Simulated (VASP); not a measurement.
**SnTe: single point with LDA**

Crystal: SnTe.

```
Sn Te
1.0
     0.00000    3.22771    2.90026
     3.22771    0.00000    2.90026
     3.22771    3.22771    0.00000
Sn Te
1 1
Cartesian
  -0.1173 0.0000 0.0000
  3.3368 3.2277 2.9003
```

This cell differs from its parent crystal: the cell strained.

* Program: VASP 6.6.1
* Task: single point
* Functional: LDA
* Potentials or basis: VASP PAW LDA potentials, release 64 (Sn_d, Te)
* Cutoff: 520 eV
* k mesh: 10 × 10 × 10
* Occupations: gaussian, width 0.03 eV
* Spin: no spin polarisation

The pressure is 2.5 GPa. The largest force is 0.020 eV/Å and the band gap on the k mesh is 0.06 eV (least direct gap 0.15 eV).

Forces in eV/Å, atoms in the order of the input:
```
Sn   0.020  0.000  0.000
Te  -0.020  0.000  0.000
```

Stress tensor (GPa, compression positive):
```
-2.42  0.00  0.00
 0.00 -3.93  0.00
 0.00  0.00 13.79
```

Levels at points of the mesh, in eV from the valence-band top:
| k point | band 6 | band 7 | band 8 | band 9 | band 10 | band 11 | band 12 | band 13 | band 14 | band 15 |
| --- | --- | --- | --- | --- | --- | --- | --- | --- | --- | --- |
| (0.00, 0.00, 0.00) | -13.28 | -4.62 | -3.11 | -2.04 | -1.88 | 2.25 | 2.47 | 3.89 | 4.45 | 5.29 |
| (0.50, 0.00, 0.00) | -11.92 | -8.73 | -2.32 | -2.01 | -0.45 | 0.09 | 0.43 | 0.92 | 7.43 | 8.20 |
| (0.50, 0.50, 0.00) | -11.23 | -7.06 | -6.08 | -4.17 | -4.17 | 1.49 | 4.83 | 4.90 | 7.54 | 9.02 |
| (0.50, 0.00, 0.50) | -11.81 | -6.33 | -5.88 | -4.49 | -3.30 | 1.89 | 3.78 | 5.91 | 6.87 | 8.34 |
| (0.00, 0.50, 0.50) | -11.74 | -6.97 | -5.29 | -4.54 | -3.27 | 2.10 | 3.68 | 6.08 | 6.72 | 8.45 |

It took 73 s on 1 thread of Intel(R) Xeon(R) 6975P-C (Granite Rapids), with other jobs on the host, peak memory 0.3 GiB.

Caveat: the cell differs from its parent crystal (the cell strained); the stress differs along the axes, from -4 to 14 GPa; semilocal functionals underestimate gaps, and a narrow one can read as zero; spin-orbit coupling is left out, which moves the levels of the heavy elements. A k mesh can miss the band edges.
